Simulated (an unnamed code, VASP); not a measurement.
## Sc4InSb in VASP and in the unnamed code

```
CELL_PARAMETERS angstrom
4.85282 0.00000 0.00000
0.00000 4.85282 0.00000
0.00000 0.00000 6.80747
ATOMIC_POSITIONS crystal
Sc 0.50000 0.00000 0.75366
Sc 0.00000 0.50000 0.24634
Sc 0.50000 0.00000 0.24634
Sc 0.00000 0.50000 0.75366
In 0.00000 0.00000 0.00000
Sb 0.50000 0.50000 0.50000
```

Change from the starting cell: species swapped into the Na4SeS type (P4/mmm, No. 123).

Alike in both runs: functional PBE; k mesh 4 × 4 × 4; occupations gaussian, width 0.1 eV; no spin polarisation.

The unnamed code relaxed the structure, and its values are those at the end. VASP's run is a single point on that final structure, the one shown.

|  | VASP | unnamed code |
| --- | --- | --- |
| version | VASP 6.6.1 | unnamed code |
| potentials or method | VASP PAW PBE potentials, release 64 (Sc_sv, In_d, Sb) | scalar-relativistic, plane waves, PAW |
| plane-wave cutoff (eV) | 520 | 420 |
| valence electrons in the cell | 62 | 72 |

VASP gave:

* gap on the k mesh at the Fermi level (eV): none
* pressure (GPa): -0.1

Problem. Estimate the unnamed code's values.

Solution. gap on the k mesh at the Fermi level (eV): none; pressure (GPa): -0.2.

A gap of «none» marks a metal or a gap that the smearing closes. With one functional, cell and mesh, what is left measures potentials, basis and numerics. VASP's potentials hold 62 valence electrons a cell and the unnamed code's 72, so a difference there can come from the potentials and not from the codes.

Spin-orbit coupling is off throughout.

How long it took:

|  | VASP | unnamed code |
| --- | --- | --- |
| wall time | not given | 37 s |
| run on | 1 core | 1 thread |
| processor | AMD EPYC 9R45 (Zen 5) | Arm Neoverse V1 |
| launch command | `mpirun -np 1 vasp_std > vasp.out` | `dft run input.yaml --threads 1 --pin off --max-ram 2560MiB --backend cpu --events-out ev --progress --plain --runs-dir out` |

Each run was timed once on a shared host, so it is rough. The unnamed code's time covers its whole relaxation, of 4 steps. The unnamed code was a development build.
